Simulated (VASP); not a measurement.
# AlN in VASP: further runs

Runs on AlN. Level: PBE+D3(BJ). Tasks: single point.

Program: VASP 6.6.1. These are calculated values, not measurements. Logs are shortened: lines on timing, memory, paths and dates and some standing lists are left out, and cuts for length are marked.

## (1) The cell of the first run

The cell holds a slab with vacuum, 4 atoms: a = 3.121 Å, b = 3.121 Å, c = 17.500 Å, α = 90.00°, β = 90.00°, γ = 120.00°.

## (2) Single point, PBE+D3(BJ) (layers slid over each other)

Input file INCAR:

```
SYSTEM = AlN
ALGO = Normal
DIPOL = 0.5 0.5 0.374
EDIFF = 1E-6
ENCUT = 520
GGA = PE
GGA_COMPAT = .False.
IDIPOL = 3
ISIF = 2
ISMEAR = 0
IVDW = 12
LASPH = .True.
LCHARG = .False.
LDIPOL = .True.
LREAL = .False.
LWAVE = .False.
NBANDS = 16
NELM = 120
NELMDL = -8
PREC = Accurate
SIGMA = 0.05
```

Input file KPOINTS:

```
k-points
0
Gamma
  9 9 1
  0 0 0
```

Input file POSCAR:

```
AlN
1.0
    3.1210849907      0.0000000000      0.0000000000
   -1.5605424954      2.7029388893      0.0000000000
    0.0000000000      0.0000000000     17.5000000000
Al N
2 2
Direct
    0.3333333333      0.6666666667      0.2571428571
    0.3333333333      0.8333333333      0.4914285714
    0.6666666667      0.3333333333      0.2571428571
    0.6666666667      0.5000000000      0.4914285714
```

Potentials or basis: VASP PAW PBE potentials, release 64 (Al, N).

Launch:

```
$ cat potpaw_PBE.64/Al/POTCAR potpaw_PBE.64/N/POTCAR > POTCAR
$ mpirun -np 1 vasp_std > vasp.out
```

OUTCAR:

```text
SYSTEM = AlN
   EDIFF = 1E-6
   ENCUT = 520
   GGA = PE
   ISIF = 2
   ISMEAR = 0
   IVDW = 12
   LASPH = .True.
   LREAL = .False.
   NELM = 120
   NELMDL = -8
   PREC = Accurate
 IVDW          = 12

 ion  position               nearest neighbor table
   1  0.333  0.667  0.257-   3 1.80   3 1.80   3 1.80
   2  0.333  0.833  0.491-   4 1.80   4 1.80   4 1.80
   3  0.667  0.333  0.257-   1 1.80   1 1.80   1 1.80
   4  0.667  0.500  0.491-   2 1.80   2 1.80   2 1.80

  LATTYP: Found a hexagonal cell.
 ALAT       =     3.1210849907
 C/A-ratio  =     5.6070244970

  Lattice vectors:

 A1 = (   3.1210849907,   0.0000000000,   0.0000000000)
 A2 = (  -1.5605424954,   2.7029388893,   0.0000000000)
 A3 = (   0.0000000000,   0.0000000000,  17.5000000000)

Analysis of symmetry for initial positions (statically):
=====================================================================
 Subroutine PRICEL returns:
 Original cell was already a primitive cell.

 Routine SETGRP: Setting up the symmetry group for a
 hexagonal supercell.

 Subroutine GETGRP returns: Found  2 space group operations
 (whereof  1 operations were pure point group operations)
 out of a pool of 24 trial point group operations.

The static configuration has the point symmetry C_1 .
 The point group associated with its full space group is C_2 .

Analysis of symmetry for dynamics (positions and initial velocities):
=====================================================================
 Subroutine PRICEL returns:
 Original cell was already a primitive cell.

 Routine SETGRP: Setting up the symmetry group for a
 hexagonal supercell.

 Subroutine GETGRP returns: Found  2 space group operations
 (whereof  1 operations were pure point group operations)
 out of a pool of 24 trial point group operations.

The dynamic configuration has the point symmetry C_1 .
 The point group associated with its full space group is C_2 .

 Subroutine INISYM returns: Found  2 space group operations
 (whereof  1 operations are pure point group operations),
 and found     1 'primitive' translations

----------------------------------------------------------------------------------------

                                     Primitive cell

  volume of cell :     147.6318

  direct lattice vectors                    reciprocal lattice vectors
     3.121084991  0.000000000  0.000000000     0.320401400  0.184983834  0.000000000
    -1.560542495  2.702938889  0.000000000     0.000000000  0.369967669  0.000000000
     0.000000000  0.000000000 17.500000000     0.000000000  0.000000000  0.057142857

  length of vectors
     3.121084991  3.121084991 17.500000000     0.369967669  0.369967669  0.057142857

  position of ions in fractional coordinates (direct lattice)
     0.333333333  0.666666667  0.257142857
     0.333333333  0.833333333  0.491428571
     0.666666667  0.333333333  0.257142857
     0.666666667  0.500000000  0.491428571

  ion indices of the primitive-cell ions
   primitive index   ion index
                 1           1
                 2           2
                 3           3
                 4           4

----------------------------------------------------------------------------------------

 KPOINTS: k-points

Automatic generation of k-mesh.
 Grid dimensions read from file:
 generate k-points for:    9    9    1

 Generating k-lattice:

  Cartesian coordinates                     Fractional coordinates (reciprocal lattice)
     0.035600156  0.020553759  0.000000000     0.111111111  0.000000000  0.000000000
     0.000000000  0.041107519  0.000000000     0.000000000  0.111111111  0.000000000
     0.000000000  0.000000000  0.057142857     0.000000000  0.000000000  1.000000000

  Length of vectors
     0.041107519  0.041107519  0.057142857

  Shift w.r.t. Gamma in fractional coordinates (k-lattice)
     0.000000000  0.000000000  0.000000000

 Subroutine IBZKPT returns following result:
 ===========================================

 Found     25 irreducible k-points:

 Following reciprocal coordinates:
            Coordinates               Weight
  0.000000  0.000000  0.000000      1.000000
  0.111111 -0.000000  0.000000      2.000000
  0.000000  0.111111  0.000000      4.000000
  0.222222  0.000000  0.000000      2.000000
  0.000000  0.222222  0.000000      4.000000
  0.333333  0.000000  0.000000      2.000000
[... 16 lines left out ...]
 -0.222222 -0.444444  0.000000      4.000000
  0.444444  0.333333  0.000000      4.000000
   k-points           NKPTS =     25   k-points in BZ     NKDIM =     25   number of bands    NBANDS=     16
   number of dos      NEDOS =    301   number of ions     NIONS =      4
   total plane-waves  NPLWV =  80640
   dimension x,y,z NGX =    24 NGY =   24 NGZ =  140
   dimension x,y,z NGXF=    48 NGYF=   48 NGZF=  280
   ions per type =               2   2
   NGX,Y,Z   is equivalent  to a cutoff of  12.78, 12.78, 13.30 a.u.
   NGXF,Y,Z  is equivalent  to a cutoff of  25.57, 25.57, 26.60 a.u.
 SYSTEM =  AlN
   PREC   = accura    normal or accurate (medium, high low for compatibility)
   ISTART =      0    job   : 0-new  1-cont  2-samecut
   ICHARG =      2    charge: 1-file 2-atom 10-const
   ISPIN  =      1    spin polarized calculation?
   LNONCOLLINEAR =      F non collinear calculations
   LSORBIT =      F    spin-orbit coupling
   LASPH  =      T    aspherical Exc in radial PAW
   ENCUT  =  520.0 eV  38.22 Ry    6.18 a.u.   5.80  5.80 32.54*2*pi/ulx,y,z
   NELM   =    120;   NELMIN=  2; NELMDL= -8     # of ELM steps
   EDIFF  = 0.1E-05   stopping-criterion for ELM
   LREAL  =      F    real-space projection
   EDIFFG = 0.1E-04   stopping-criterion for IOM
   NSW    =      0    number of steps for IOM
   IBRION =     -1    ionic relax: 0-MD 1-quasi-New 2-CG
   NFREE  =      0    steps in history (QN), initial steepest desc. (CG)
   ISIF   =      2    stress and relaxation
   ISYM   =      2    0-nonsym 1-usesym 2-fastsym
   POTIM  = 0.5000    time-step for ionic-motion
   TEBEG  =    0.0;   TEEND  =   0.0 temperature during run
   PSTRESS=    0.0 pullay stress
   NELECT =      16.0000    total number of electrons
   NUPDOWN=      -1.0000    fix difference up-down
   EMIN   =  10.00;   EMAX   =-10.00  energy-range for DOS
   EFERMI =   0.00;   METHOD = LEGACY
   ISMEAR =     0;   SIGMA  =   0.05  broadening in eV -4-tet -1-fermi 0-gaus
   EFERMI_NEDOS =   21; number of points for ismear=-14 and -15
   IALGO  =     38    algorithm
   IMIX   =      4    mixing-type and parameters
     AMIX     =   0.40;   BMIX     =  1.00
     AMIX_MAG =   1.60;   BMIX_MAG =  1.00
  volume/ion in A,a.u.               =      36.91       249.07
  Fermi-wavevector in a.u.,A,eV,Ry     =   0.780527  1.474983  8.288984  0.609223
  Thomas-Fermi vector in A             =   1.883857
   LORBIT       =      0    0 simple, 1 ext, 2 COOP (PROOUT), +10 PAW based schemes
   GGA     = PE    functional components
   LHFCALC =     F    Hartree Fock is set to
   AEXX    =    0.0000 exact exchange contribution
   IVDW    =    12    specifies the selected vdW correction
   LEPSILON=     F    determine dielectric tensor
   LRPA    =     F    only Hartree local field effects (RPA)
 non-spin polarized calculation
 Gauss-broadening in eV      SIGMA  =   0.05
  energy-cutoff  :      520.00
  volume of cell :      147.63
 maximum number of plane-waves:      4006
   NGX = 11   NGY = 11   NGZ = 65

 dipolmoment           0.000000      0.000000      0.000122 electrons x Angstroem

 number of electron      15.9999998 magnetization

 dipolmoment           0.000000      0.000000     -0.000002 electrons x Angstroem

 Free energy of the ion-electron system (eV)
  ---------------------------------------------------
  ext. energy  EPLUGINS =         0.00000000
  ---------------------------------------------------
  free energy    TOTEN  =       -27.73395738 eV

  energy without entropy =      -27.73395738  energy(sigma->0) =      -27.73395738

 E-fermi :  -1.7646     XC(G=0):  -4.3081

 val. band max:       -1.9875128049   @ k =   0.3333   0.3333   0.0000
 cond. band min:       0.4141770578   @ k =   0.0000   0.0000   0.0000
 fundamental gap:      2.4016898627
 Fermi energy:        -1.7645812779

 k-point     1 :       0.0000    0.0000    0.0000
  band No.  band energies     occupation
      1     -15.8233      2.00000
      2     -15.7775      2.00000
      3      -4.7257      2.00000
      4      -4.0329      2.00000
      5      -2.8167      2.00000
      6      -2.8144      2.00000
[... 8 lines left out ...]
     15       6.0805      0.00000
     16       8.1221      0.00000

 k-point     2 :       0.1111   -0.0000    0.0000
  band No.  band energies     occupation
      1     -15.6904      2.00000
      2     -15.6463      2.00000
      3      -4.5508      2.00000
      4      -3.8837      2.00000
      5      -3.4756      2.00000
      6      -3.4197      2.00000
[... 8 lines left out ...]
     15       6.2284      0.00000
     16       8.2267      0.00000

 k-point     3 :       0.0000    0.1111    0.0000
  band No.  band energies     occupation
      1     -15.6905      2.00000
      2     -15.6463      2.00000
      3      -4.5507      2.00000
      4      -3.8842      2.00000
      5      -3.4727      2.00000
      6      -3.4210      2.00000
[... 8 lines left out ...]
     15       6.2280      0.00000
     16       8.2254      0.00000
[... 362 lines left out ...]
 k-point    23 :      -0.2222   -0.4444    0.0000
  band No.  band energies     occupation
      1     -14.3230      2.00000
      2     -14.3028      2.00000
      3      -6.4305      2.00000
      4      -6.3535      2.00000
      5      -4.8994      2.00000
      6      -4.8452      2.00000
[... 8 lines left out ...]
     15       7.2009      0.00000
     16       7.9180      0.00000

 k-point    24 :       0.4444    0.3333    0.0000
  band No.  band energies     occupation
      1     -14.3233      2.00000
      2     -14.3025      2.00000
      3      -6.4311      2.00000
      4      -6.3537      2.00000
      5      -4.8970      2.00000
      6      -4.8467      2.00000
[... 8 lines left out ...]
     15       7.1675      0.00000
     16       7.9569      0.00000

 [... further k-points ...]

------------------------ aborting loop because EDIFF is reached ----------------------------------------

 vacuum level on the upper side and lower side of the slab       (xc-potential included)        -0.147        -0.149

 Edisp (eV)   -0.48523

 E8    (eV) :    -0.1936

  FORCE on cell =-STRESS in cart. coord.  units (eV):
  Direction    XX          YY          ZZ          XY          YZ          ZX
  --------------------------------------------------------------------------------------
  -------------------------------------------------------------------------------------
  Total      -0.16444    -0.14586    -0.24227    -0.01609     0.11378    -0.06569
  in kB      -1.78459    -1.58299    -2.62928    -0.17458     1.23475    -0.71289
  external pressure =       -2.00 kB  Pullay stress =        0.00 kB

 VOLUME and BASIS-vectors are now :
 -----------------------------------------------------------------------------
  energy-cutoff  :      520.00
  volume of cell :      147.63
      direct lattice vectors                 reciprocal lattice vectors
     3.121084991  0.000000000  0.000000000     0.320401400  0.184983834  0.000000000
    -1.560542495  2.702938889  0.000000000     0.000000000  0.369967669  0.000000000
     0.000000000  0.000000000 17.500000000     0.000000000  0.000000000  0.057142857

 POSITION                                       TOTAL-FORCE (eV/Angst)
 -----------------------------------------------------------------------------------
     -0.00000      1.80196      4.50000         0.008431     -0.007229      0.067643
     -0.26009      2.25245      8.60000        -0.002045      0.010916     -0.067643
      1.56054      0.90098      4.50000         0.007568     -0.020484     -0.016344
      1.30045      1.35147      8.60000        -0.013955      0.016796      0.016344
 -----------------------------------------------------------------------------------
    total drift:                                0.000022      0.000014     -0.000051

  FREE ENERGIE OF THE ION-ELECTRON SYSTEM (eV)
  ---------------------------------------------------
  free  energy   TOTEN  =       -28.2191866253 eV

  energy  without entropy=      -28.2191866253  energy(sigma->0) =      -28.21918663

 vacuum level on the upper side and lower side of the slab         3.104         3.103
```

Wall time 91 s (1 thread of Intel Xeon 8481C, shared host); peak memory 0.29 GiB.

Results:

- Free energy: -28.2192 eV
- Largest force: 0.069 eV/Å
- Band gap on the k mesh: 2.40 eV (least direct gap 3.22 eV)
- Dispersion energy per atom: -0.121 eV

Forces on the atoms (eV/Å):
```
Al   0.008 -0.007  0.068
Al  -0.002  0.011 -0.068
N    0.008 -0.020 -0.016
N   -0.014  0.017  0.016
```

Caveat: the cell differs from its parent crystal (layers slid over each other).

## (3) Single point, PBE+D3(BJ) (layers slid over each other)

INCAR, as its differences from that of step 2:

```diff
@@ -12,5 +12,8 @@
 LASPH = .True.
-LCHARG = .False.
+LCHARG = .True.
 LDIPOL = .True.
+LELF = .True.
 LREAL = .False.
+LVACPOTAV = .True.
+LVHAR = .True.
 LWAVE = .False.
```

KPOINTS is that of step 2.

Input file POSCAR:

```
AlN
1.0
    3.1210849907      0.0000000000      0.0000000000
   -1.5605424954      2.7029388893      0.0000000000
    0.0000000000      0.0000000000     17.5000000000
Al N
2 2
Direct
    0.3333333333      0.6666666667      0.2571428571
    0.3333333333      1.0000000000      0.4914285714
    0.6666666667      0.3333333333      0.2571428571
    0.6666666667      0.6666666667      0.4914285714
```

Potentials or basis: VASP PAW PBE potentials, release 64 (Al, N).

Launch:

```
$ cat potpaw_PBE.64/Al/POTCAR potpaw_PBE.64/N/POTCAR > POTCAR
$ mpirun -np 1 vasp_std > vasp.out
```

Run time: 2.2 min. Hardware: 1 thread of Intel Xeon 8481C, shared host; peak memory 0.28 GiB.

It converged, with:

```yaml
Free_energy: -28.2375 eV
Largest_force: 0.104 eV/Å
Band_gap_on_the_k_mesh: 2.46 eV (least direct gap 3.24 eV)
Dispersion_energy_per_atom: -0.121 eV
```

Forces in eV/Å, atoms in the order of the input:
```
Al   0.015 -0.004  0.103
Al   0.004  0.014 -0.103
N    0.001 -0.024 -0.008
N   -0.020  0.013  0.008
```

Levels at points of the mesh, in eV from the valence-band top:
```csv
k point,band 4,band 5,band 6,band 7,band 8,band 9,band 10,band 11,band 12,band 13
"(0.00, 0.00, 0.00)",-2.00,-0.78,-0.78,-0.78,-0.77,2.46,3.68,4.93,5.85,6.23
```

Caveat: the cell differs from its parent crystal (layers slid over each other).
